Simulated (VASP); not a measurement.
# HfC4 (P6/mmm) in VASP: relaxation of cell and atoms with PBE

Aim: the relaxation of cell and atoms of HfC4 with PBE.

Everything below comes from runs of VASP 6.6.1. Logs are shortened: lines on timing, memory, paths and dates and some standing lists are left out, and cuts for length are marked.

### 1 The cell of the first run

It takes space group P6/mmm (No. 191, hexagonal). Conventional cell: a = 4.581 Å, b = 4.581 Å, c = 4.164 Å, α = 90.00°, β = 90.00°, γ = 120.00°. Within 3.5 Å of Hf (site symmetry 6/mmm) lie 18 C at 2.64 to 3.37 Å. Within 2.8 Å of C (site symmetry -6m2) lie 5 C at 2.08 to 2.64 Å. Within 2.8 Å of C (site symmetry -6m2) lie 5 C at 2.08 to 2.64 Å and 3 Hf at 2.64 Å.

The cell was generated, and may not be a known phase.

### 2 Relaxation of cell and atoms, PBE

INCAR reads:

```
  PREC = Accurate
  ENCUT = 600
  EDIFF = 1E-7
  ISMEAR = 0
  SIGMA = 0.2
  LREAL = False
  LASPH = True
  NELM = 120
  ALGO = Normal
  ISIF = 3
  LWAVE = False
  LCHARG = False
  GGA = PE
  IBRION = 2
  NSW = 36
  EDIFFG = -0.08
  GGA_COMPAT = False
  NELMIN = 4
```

KPOINTS reads:

```
regular mesh
0
Gamma
  4 4 4
```

POSCAR reads:

```
HfC4
1.0
    4.5808954300      0.0000000000      0.0000000000
   -2.2904477100      3.9671718100      0.0000000000
    0.0000000000      0.0000000000      4.1641194600
Hf C
1 4
Direct
    0.0000000000      0.0000000000      0.0000000000
    0.3333333300      0.6666666700      0.5000000000
    0.6666666700      0.3333333300      0.5000000000
    0.3333333300      0.6666666700      0.0000000000
    0.6666666700      0.3333333300      0.0000000000
```

Potentials or basis: VASP PAW PBE potentials, release 64 (Hf_pv, C).

On the command line:

```bash
cat potpaw_PBE.64/Hf_pv/POTCAR potpaw_PBE.64/C/POTCAR > POTCAR
mpirun -np 1 vasp_std > vasp.out
```

OUTCAR:

```text
PREC = Accurate
   ENCUT = 600
   EDIFF = 1E-7
   ISMEAR = 0
   LREAL = False
   LASPH = True
   NELM = 120
   ISIF = 3
   GGA = PE
   IBRION = 2
   NSW = 36
   EDIFFG = -0.08
   NELMIN = 4

 ion  position               nearest neighbor table
   1  0.000  0.000  0.000-   4 2.64   5 2.64   4 2.64   5 2.64   5 2.64   4 2.64
   2  0.333  0.667  0.500-
   3  0.667  0.333  0.500-
   4  0.333  0.667  0.000-   1 2.64   1 2.64   1 2.64
   5  0.667  0.333  0.000-   1 2.64   1 2.64   1 2.64

  LATTYP: Found a hexagonal cell.
 ALAT       =     4.5808954300
 C/A-ratio  =     0.9090186676

  Lattice vectors:

 A1 = (   4.5808954300,   0.0000000000,   0.0000000000)
 A2 = (  -2.2904477100,   3.9671718100,   0.0000000000)
 A3 = (   0.0000000000,   0.0000000000,   4.1641194600)

Analysis of symmetry for initial positions (statically):
=====================================================================
 Subroutine PRICEL returns:
 Original cell was already a primitive cell.

 Routine SETGRP: Setting up the symmetry group for a
 hexagonal supercell.

 Subroutine GETGRP returns: Found 24 space group operations
 (whereof 24 operations were pure point group operations)
 out of a pool of 24 trial point group operations.

The static configuration has the point symmetry D_6h.

Analysis of symmetry for dynamics (positions and initial velocities):
=====================================================================
 Subroutine PRICEL returns:
 Original cell was already a primitive cell.

 Routine SETGRP: Setting up the symmetry group for a
 hexagonal supercell.

 Subroutine GETGRP returns: Found 24 space group operations
 (whereof 24 operations were pure point group operations)
 out of a pool of 24 trial point group operations.

The dynamic configuration has the point symmetry D_6h.

 Subroutine INISYM returns: Found 24 space group operations
 (whereof 24 operations are pure point group operations),
 and found     1 'primitive' translations

----------------------------------------------------------------------------------------

                                     Primitive cell

  volume of cell :      75.6754

  direct lattice vectors                    reciprocal lattice vectors
     4.580895430  0.000000000  0.000000000     0.218297932  0.126034370  0.000000000
    -2.290447710  3.967171810  0.000000000     0.000000000  0.252068740  0.000000000
     0.000000000  0.000000000  4.164119460     0.000000000  0.000000000  0.240146809

  length of vectors
     4.580895430  4.580895424  4.164119460     0.252068740  0.252068740  0.240146809

  position of ions in fractional coordinates (direct lattice)
     0.000000000  0.000000000  0.000000000
     0.333333330  0.666666670  0.500000000
     0.666666670  0.333333330  0.500000000
     0.333333330  0.666666670  0.000000000
     0.666666670  0.333333330  0.000000000

  ion indices of the primitive-cell ions
   primitive index   ion index
                 1           1
                 2           2
                 3           3
                 4           4
                 5           5

----------------------------------------------------------------------------------------

 KPOINTS: regular mesh

Automatic generation of k-mesh.
 Grid dimensions read from file:
 generate k-points for:    4    4    4

 Generating k-lattice:

  Cartesian coordinates                     Fractional coordinates (reciprocal lattice)
     0.054574483  0.031508592  0.000000000     0.250000000 -0.000000000  0.000000000
     0.000000000  0.063017185  0.000000000     0.000000000  0.250000000  0.000000000
     0.000000000  0.000000000  0.060036702     0.000000000  0.000000000  0.250000000

  Length of vectors
     0.063017185  0.063017185  0.060036702

  Shift w.r.t. Gamma in fractional coordinates (k-lattice)
     0.000000000  0.000000000  0.000000000

 Subroutine IBZKPT returns following result:
 ===========================================

 Found     12 irreducible k-points:

 Following reciprocal coordinates:
            Coordinates               Weight
  0.000000  0.000000  0.000000      1.000000
  0.250000 -0.000000  0.000000      6.000000
  0.500000 -0.000000  0.000000      3.000000
  0.250000  0.250000  0.000000      6.000000
  0.000000  0.000000  0.250000      2.000000
  0.250000 -0.000000  0.250000     12.000000
  0.500000 -0.000000  0.250000      6.000000
  0.250000  0.250000  0.250000     12.000000
  0.000000  0.000000  0.500000      1.000000
  0.250000 -0.000000  0.500000      6.000000
  0.500000 -0.000000  0.500000      3.000000
  0.250000  0.250000  0.500000      6.000000
   k-points           NKPTS =     12   k-points in BZ     NKDIM =     12   number of bands    NBANDS=     17
   number of dos      NEDOS =    301   number of ions     NIONS =      5
   total plane-waves  NPLWV =  57600
   dimension x,y,z NGX =    40 NGY =   40 NGZ =   36
   dimension x,y,z NGXF=    80 NGYF=   80 NGZF=   72
   ions per type =               1   4
   NGX,Y,Z   is equivalent  to a cutoff of  14.52, 14.52, 14.37 a.u.
   NGXF,Y,Z  is equivalent  to a cutoff of  29.03, 29.03, 28.74 a.u.
 SYSTEM =  unknown system
   PREC   = accura    normal or accurate (medium, high low for compatibility)
   ISTART =      0    job   : 0-new  1-cont  2-samecut
   ICHARG =      2    charge: 1-file 2-atom 10-const
   ISPIN  =      1    spin polarized calculation?
   LNONCOLLINEAR =      F non collinear calculations
   LSORBIT =      F    spin-orbit coupling
   LASPH  =      T    aspherical Exc in radial PAW
   ENCUT  =  600.0 eV  44.10 Ry    6.64 a.u.   9.15  9.15  8.32*2*pi/ulx,y,z
   NELM   =    120;   NELMIN=  4; NELMDL= -5     # of ELM steps
   EDIFF  = 0.1E-06   stopping-criterion for ELM
   LREAL  =      F    real-space projection
   EDIFFG = -.8E-01   stopping-criterion for IOM
   NSW    =     36    number of steps for IOM
   IBRION =      2    ionic relax: 0-MD 1-quasi-New 2-CG
   NFREE  =      1    steps in history (QN), initial steepest desc. (CG)
   ISIF   =      3    stress and relaxation
   ISYM   =      2    0-nonsym 1-usesym 2-fastsym
   POTIM  = 0.5000    time-step for ionic-motion
   TEBEG  =    0.0;   TEEND  =   0.0 temperature during run
   PSTRESS=    0.0 pullay stress
   NELECT =      26.0000    total number of electrons
   NUPDOWN=      -1.0000    fix difference up-down
   EMIN   =  10.00;   EMAX   =-10.00  energy-range for DOS
   EFERMI =   0.00;   METHOD = LEGACY
   ISMEAR =     0;   SIGMA  =   0.20  broadening in eV -4-tet -1-fermi 0-gaus
   EFERMI_NEDOS =   21; number of points for ismear=-14 and -15
   IALGO  =     38    algorithm
   IMIX   =      4    mixing-type and parameters
     AMIX     =   0.40;   BMIX     =  1.00
     AMIX_MAG =   1.60;   BMIX_MAG =  1.00
  volume/ion in A,a.u.               =      15.14       102.14
  Fermi-wavevector in a.u.,A,eV,Ry     =   1.146607  2.166772 17.887669  1.314707
  Thomas-Fermi vector in A             =   2.283290
   LORBIT       =      0    0 simple, 1 ext, 2 COOP (PROOUT), +10 PAW based schemes
   GGA     = PE    functional components
   LHFCALC =     F    Hartree Fock is set to
   AEXX    =    0.0000 exact exchange contribution
   IVDW    =     0    specifies the selected vdW correction
   LEPSILON=     F    determine dielectric tensor
   LRPA    =     F    only Hartree local field effects (RPA)
 conjugate gradient relaxation of ions
 non-spin polarized calculation
 Gauss-broadening in eV      SIGMA  =   0.20
  energy-cutoff  :      600.00
  volume of cell :       75.68
 maximum number of plane-waves:      2540
 NGX is ok and might be reduce to    40

--------------------------------------- Ionic step        1  -------------------------------------------

 number of electron      26.0000001 magnetization

 Free energy of the ion-electron system (eV)
  ---------------------------------------------------
  ext. energy  EPLUGINS =         0.00000000
  ---------------------------------------------------
  free energy    TOTEN  =       -30.88634493 eV

  energy without entropy =      -30.83893320  energy(sigma->0) =      -30.86263906

 E-fermi :   2.6904     XC(G=0): -10.1701

 val. band max:        2.5464638883   @ k =   0.5000  -0.0000   0.5000
 cond. band min:       2.7329178825   @ k =   0.2500  -0.0000   0.2500
 fundamental gap:      0.1864539942
 Fermi energy:         2.6904083031

 k-point     1 :       0.0000    0.0000    0.0000
  band No.  band energies     occupation
      1     -29.6113      2.00000
      2     -29.1651      2.00000
      3     -29.1651      2.00000
      4     -10.0442      2.00000
      5      -6.5542      2.00000
      6      -4.2050      2.00000
[... 9 lines left out ...]
     16       2.9643      0.05276
     17       4.5605      0.00000
[... 328 lines left out ...]
  FREE ENERGIE OF THE ION-ELECTRON SYSTEM (eV)
  ---------------------------------------------------
  free  energy   TOTEN  =       -36.7265907731 eV

  energy  without entropy=      -36.6833786338  energy(sigma->0) =      -36.70498470

 E-fermi :  10.8654     XC(G=0): -13.5880

 val. band max:       10.7739774484   @ k =   0.2500   0.2500   0.2500
 cond. band min:      11.0103972629   @ k =   0.5000  -0.0000   0.5000
 fundamental gap:      0.2364198145
 Fermi energy:        10.8654483744

 k-point     1 :       0.0000    0.0000    0.0000
  band No.  band energies     occupation
      1     -20.6671      2.00000
      2     -20.6671      2.00000
      3     -18.7986      2.00000
      4     -10.8729      2.00000
      5      -6.1151      2.00000
      6      -1.0595      2.00000
[... 9 lines left out ...]
     16      17.6977      0.00000
     17      19.7871      0.00000
[... 203 lines left out ...]
      1     -22.0113      2.00000
      2     -20.3024      2.00000
      3     -20.2503      2.00000
      4      -6.1907      2.00000
      5      -5.6987      2.00000
      6      -5.0396      2.00000
[... 9 lines left out ...]
     16      12.1311      0.00000
     17      13.6890      0.00000

[... ionic steps 4 to 13 ...]

--------------------------------------- Ionic step       14  -------------------------------------------

 number of electron      26.0000000 magnetization

------------------------ aborting loop because EDIFF is reached ----------------------------------------

  FORCE on cell =-STRESS in cart. coord.  units (eV):
  Direction    XX          YY          ZZ          XY          YZ          ZX
  --------------------------------------------------------------------------------------
  -------------------------------------------------------------------------------------
  Total        0.6156587      0.6156587     -2.0175841      0.0000000      0.0000000      0.0000000
  in kB       22.0284305     22.0284304    -72.1896870      0.0000000      0.0000000      0.0000000
  external PRESSURE =      -9.3776087 kB  Pullay stress =       0.0000000 kB
[... 63 lines left out ...]
  energy  without entropy=      -40.8149803499  energy(sigma->0) =      -40.83526652

--------------------------------------- Ionic step       16  -------------------------------------------

 number of electron      26.0000000 magnetization

 Free energy of the ion-electron system (eV)
  ---------------------------------------------------
  ext. energy  EPLUGINS =         0.00000000
  ---------------------------------------------------
  free energy    TOTEN  =       -40.86409721 eV

  energy without entropy =      -40.82041650  energy(sigma->0) =      -40.84225686

 E-fermi :   8.2451     XC(G=0): -12.3951

 val. band max:        8.1341685871   @ k =   0.0000   0.0000   0.2500
 cond. band min:       8.2545341291   @ k =   0.2500   0.2500   0.2500
 fundamental gap:      0.1203655421
 Fermi energy:         8.2451394486

 k-point     1 :       0.0000    0.0000    0.0000
  band No.  band energies     occupation
      1     -23.4713      2.00000
      2     -23.4713      2.00000
      3     -22.3970      2.00000
      4     -11.2558      2.00000
      5      -7.7968      2.00000
      6      -2.2458      2.00000
[... 9 lines left out ...]
     16      12.6367      0.00000
     17      15.1201      0.00000
[... 250 lines left out ...]
  FREE ENERGIE OF THE ION-ELECTRON SYSTEM (eV)
  ---------------------------------------------------
  free  energy   TOTEN  =       -40.8640972139 eV

  energy  without entropy=      -40.8204165004  energy(sigma->0) =      -40.84225686

 reached required accuracy - stopping structural energy minimisation
```

Run time: 4.1 min. Hardware: 1 thread of Intel Xeon 8481C, shared host; peak memory 0.26 GiB.

What came out:

```
Free energy                           : -40.8641 eV
Relaxed volume                        : 8.98 Å³/atom
Relaxed cell                          : a = 4.358 Å, b = 4.358 Å, c = 2.731 Å, α = 90.00°, β = 90.00°, γ = 120.00°
Space group after relaxing (to 0.1 Å) : P6/mmm (No. 191)
Pressure after relaxing               : 0.3 GPa
Band gap on the k mesh                : zero (bands 13 and 14 overlap by 3.45 eV)
```

Stress tensor (GPa, compression positive):
```
 1.08  0.00  0.00
 0.00  1.08  0.00
 0.00  0.00 -1.23
```

Final structure:
```yaml
crystal:
  lattice:
    - [4.35804, 0.00000, 0.00000]
    - [-2.17902, 3.77417, 0.00000]
    - [0.00000, 0.00000, 2.73129]
  atoms:
    - { symbol: Hf, position: [0.00000, 0.00000, 0.00000] }
    - { symbol: C, position: [0.33333, 0.66667, 0.50000] }
    - { symbol: C, position: [0.66667, 0.33333, 0.50000] }
    - { symbol: C, position: [0.33333, 0.66667, 0.00000] }
    - { symbol: C, position: [0.66667, 0.33333, 0.00000] }
```

Caveat: the k points lie up to 0.58 Å⁻¹ apart in the final cell, too coarse for converged energies and pressures of a metal; the volume moved by over 15 % at a fixed basis, so the end points are rough; spin-orbit coupling is left out, which moves the levels of the heavy elements.

The gap in the log of VASP goes by the Fermi energy; the results here count the filled bands.